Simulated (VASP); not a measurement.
Fe, 1 atom in the cell. It takes space group Pm-3m (No. 221, cubic). Conventional cell: a = 2.368 Å, b = 2.368 Å, c = 2.368 Å, α = 90.00°, β = 90.00°, γ = 90.00°. Fe (site symmetry m-3m) has 6 Fe at 2.37 Å within 3.1 Å. This isn't the form of Fe at room conditions, which is bcc.

| Item | Value |
| --- | --- |
| Program | VASP 6.6.1 |
| Task | electric field gradients |
| Functional | PBE |
| Potentials or basis | VASP PAW PBE potentials, release 64 (Fe) |
| Cutoff | 520 eV |
| k mesh | 9 × 9 × 9 |
| Occupations | fermi-dirac, width 0.03 eV |
| Spin | collinear spin, ferromagnetic start |
| Starting moments | [3.0] μB |
| Dipole correction | no |
| Further INCAR settings | ALGO = Normal; EDIFF = 1e-08; NBANDS = 14 |

Potentials or basis: VASP PAW PBE potentials, release 64 (Fe).

The run is started by

```bash
$ cat potpaw_PBE.64/Fe/POTCAR > POTCAR
$ mpirun -np 1 vasp_std > vasp.out
```

Hardware: 1 thread of AMD EPYC 7R13 Processor (Zen 3), on a shared host.

**Question.** How long does it take, and how much memory?

**Answer.** Run time: 12 s on 1 thread of AMD EPYC 7R13 Processor (Zen 3) (shared host), peak memory 0.1 GiB. Counts: scf iterations 17, k points 35.
